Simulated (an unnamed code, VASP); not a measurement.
# Tl: VASP beside the unnamed code

INCAR

```
SYSTEM = Tl
PREC     = Accurate       ! precision mode
ENCUT    = 520            ! plane-wave cutoff, eV
EDIFF    = 1E-8           ! SCF threshold, eV
ISMEAR   = -1             ! smearing method
SIGMA    = 0.05           ! smearing width, eV
LREAL    = .FALSE.        ! projectors in reciprocal space
LASPH    = .TRUE.         ! aspherical terms in the spheres
NELM     = 100            ! most SCF steps
ALGO     = Normal         ! electronic algorithm
ISIF     = 2              ! what is computed and relaxed
LWAVE    = .FALSE.        ! write WAVECAR
LCHARG   = .FALSE.        ! write CHGCAR
LEFG     = .TRUE.       
NBANDS   = 20             ! bands
```

Contents of KPOINTS:

```
regular mesh
0
G
  11 11 6
  0 0 0
```

Contents of POSCAR:

```
Tl
1.0
    3.4674801630      0.0000000000      0.0000000000
   -1.7337400815      3.0029259083      0.0000000000
    0.0000000000      0.0000000000      5.5433556166
Tl
2
Direct
    0.3333333333      0.6666666667      0.2500000000
    0.6666666667      0.3333333333      0.7500000000
```

Input for the unnamed code:

```yaml
crystal:
  lattice:
    - [3.467480163, 0.0, 0.0]
    - [-1.7337400815, 3.0029259083, 0.0]
    - [0.0, 0.0, 5.5433556166]
  atoms:
    - { symbol: Tl, position: [0.3333333333, 0.6666666667, 0.25] }
    - { symbol: Tl, position: [0.6666666667, 0.3333333333, 0.75] }
kpoints:
  mp_grid: { grid: [11, 11, 6] }
scf:
  occupations: { method: fermi_dirac, width: 0.05 }
hamiltonian:
  xc: lda
  pseudopotentials: { kind: paw }
output:
  forces: true
  stress: true
  eigenvalues: true
  efg: { contact_densities: true }
```

Change from the starting cell: volume scaled by 1.01, PAW files.

Alike in both runs: task electric field gradients; functional LDA; k mesh 11 × 11 × 6; occupations fermi-dirac, width 0.05 eV; no spin polarisation.

|  | VASP | unnamed code |
| --- | --- | --- |
| version | VASP 6.6.1 | unnamed code |
| potentials or method | VASP PAW LDA potentials, release 64 (Tl_d) | PAW with the unnamed code's default frozen-core files, scalar-relativistic |
| plane-wave cutoff (eV) | 520 | 420 |
| valence electrons in the cell | 26 | 26 |

```csv
,VASP,unnamed code,unnamed code less VASP
pressure (GPa),-2.1,-2.1,-0.04
"traceless stress, the component that is largest in VASP (GPa)",-0.05,-0.10,-0.046
size of Vzz on the site where it differs most (V/Å²),22.5,22.7,+0.22
```

LDA's correlation is that of Perdew and Zunger in VASP and of Perdew and Wang (1992) in the unnamed code.

Spin-orbit coupling is off throughout.

Run times:

|  | VASP | unnamed code |
| --- | --- | --- |
| wall time | not given | 4 s |
| run on | 1 core | 1 thread |
| processor | Intel Xeon Platinum 8259CL (Skylake/Cascade Lake) | Arm Neoverse V2 |
| launch command | `mpirun -np 1 vasp_std > vasp.out` | `dft run input.yaml --threads 1 --pin off --max-ram 3072MiB --backend cpu --events-out ev --progress --plain --runs-dir out` |

Each run was timed once on a host shared with other jobs, which can slow it. A time includes anything else that the run computed. The unnamed code was a development build. These times show the scale of the cost.
